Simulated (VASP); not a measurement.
Wanted: the native input for a VASP 6.6.1 run.

- Task: single point
- Functional: PBE
- Potentials or basis: VASP PAW PBE potentials, release 64 (Pa, S)
- Cutoff: 520 eV
- k mesh: 10 × 10 × 10
- Occupations: gaussian, width 0.05 eV
- Spin: collinear spin
- Starting moments: [1.0, 0.0, 0.0] μB
- Dipole correction: no
- Further INCAR settings: ALGO = Normal; EDIFF = 1e-06; NBANDS = 24

The structure of PaS2 lies in POSCAR:

```
PaS2
1.0
    0.0000000000      3.4299937101      3.4299937101
    3.4299937101      0.0000000000      3.4299937101
    3.4299937101      3.4299937101      0.0000000000
Pa S
1 2
Direct
    0.0000000000      0.0000000000      0.0000000000
    0.2500000000      0.2500000000      0.2500000000
    0.7500000000      0.7500000000      0.7500000000
```

These files were run (other wordings do the same):

INCAR

```
SYSTEM = PaS2
ALGO = Normal ; EDIFF = 1E-6
ENCUT = 520 ; GGA = PE
ISIF = 2 ; ISMEAR = 0
ISPIN = 2 ; LASPH = .True.
LCHARG = .False. ; LMAXMIX = 6
LORBIT = 11 ; LREAL = .False.
LWAVE = .False. ; MAGMOM = 1 0 0
NBANDS = 24 ; NELM = 150
PREC = Accurate ; SIGMA = 0.05
```

KPOINTS

```
k-points
0
Gamma
  10 10 10
  0 0 0
```

Potentials or basis: VASP PAW PBE potentials, release 64 (Pa, S).

Launch:

```bash
$ cat potpaw_PBE.64/Pa/POTCAR potpaw_PBE.64/S/POTCAR > POTCAR
$ mpirun -np 1 vasp_std > vasp.out
```

Results of the run:

- Pressure: -10.4 GPa
- Band gap on the k mesh: zero (filled and empty bands overlap)
- Net moment: 1.00 μB per cell
- Site moments: Pa +1.02; S -0.05 μB
- Valence electrons inside the program's atomic spheres: Pa 10.24; S 3.72

Caveat: the cell stands under tension; spin-orbit coupling is left out, which moves the levels of the heavy elements.

Run time: 2.6 min on 1 thread of Intel(R) Xeon(R) Platinum 8488C (Sapphire Rapids) (shared host), peak memory 0.34 GiB.
